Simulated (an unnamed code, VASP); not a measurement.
## One calculation of Rb, two programs

INCAR

```
SYSTEM = Rb
ALGO     = Normal         ! electronic algorithm
EDIFF    = 1E-7           ! SCF threshold, eV
ENCUT    = 520            ! plane-wave cutoff, eV
GGA      = RE             ! functional
ISIF     = 2              ! what is computed and relaxed
ISMEAR   = -1             ! smearing method
LASPH    = .True.         ! aspherical terms in the spheres
LCHARG   = .False.        ! write CHGCAR
LREAL    = .False.        ! projectors in reciprocal space
LWAVE    = .False.        ! write WAVECAR
NBANDS   = 16             ! bands
NELM     = 100            ! most SCF steps
PREC     = Accurate       ! precision mode
SIGMA    = 0.1            ! smearing width, eV
```

Contents of KPOINTS:

```
k-points
0
Gamma
  6 6 6
  0 0 0
```

Contents of POSCAR:

```
Rb
1.0
    0.0000000000      5.1647485373      5.1647485373
    5.1647485373      0.0000000000      5.1647485373
    5.1647485373      5.1647485373      0.0000000000
Rb
2
Direct
    0.1250000000      0.1250000000      0.1250000000
    0.8750000000      0.8750000000      0.8750000000
```

Input for the unnamed code:

```yaml
crystal:
  lattice:
    - [0.0, 5.1647485373, 5.1647485373]
    - [5.1647485373, 0.0, 5.1647485373]
    - [5.1647485373, 5.1647485373, 0.0]
  atoms:
    - { symbol: Rb, position: [0.125, 0.125, 0.125] }
    - { symbol: Rb, position: [0.875, 0.875, 0.875] }
hamiltonian:
  xc: revpbe
  pseudopotentials:
    kind: paw
    paw:
      Rb: "pseudopotentials/Rb.paw"
basis:
  ecutwfc: 420
  fft_grid_basis: typed
kpoints:
  mp_grid: { grid: [6, 6, 6], shift: [0, 0, 0] }
magnetization:
  spin_polarized: false
scf:
  occupations: { method: fermi_dirac, width: 0.1 }
  lower_state_search: "off"
output:
  stress: true
  write_density: true
  write_potential: true
  elf: true
  volumetric_format: npy
```

Alike in both runs: task single point; functional revPBE; k mesh 6 × 6 × 6; occupations fermi-dirac, width 0.1 eV; no spin polarisation.

|  | VASP | unnamed code |
| --- | --- | --- |
| version | VASP 6.6.1 | unnamed code |
| potentials or method | VASP PAW PBE potentials, release 64 (Rb_sv) | plane waves (420 eV) with PAW, scalar-relativistic |
| plane-wave cutoff (eV) | 520 | 420 |
| valence electrons in the cell | 18 | 18 |

|  | VASP | unnamed code | unnamed code less VASP |
| --- | --- | --- | --- |
| pressure (GPa) | 0.1 | 0.1 | 0.00 |

VASP's potentials were made for PBE, not for revPBE. The functional is the same, so the differences come from potentials, cutoffs and numerics.
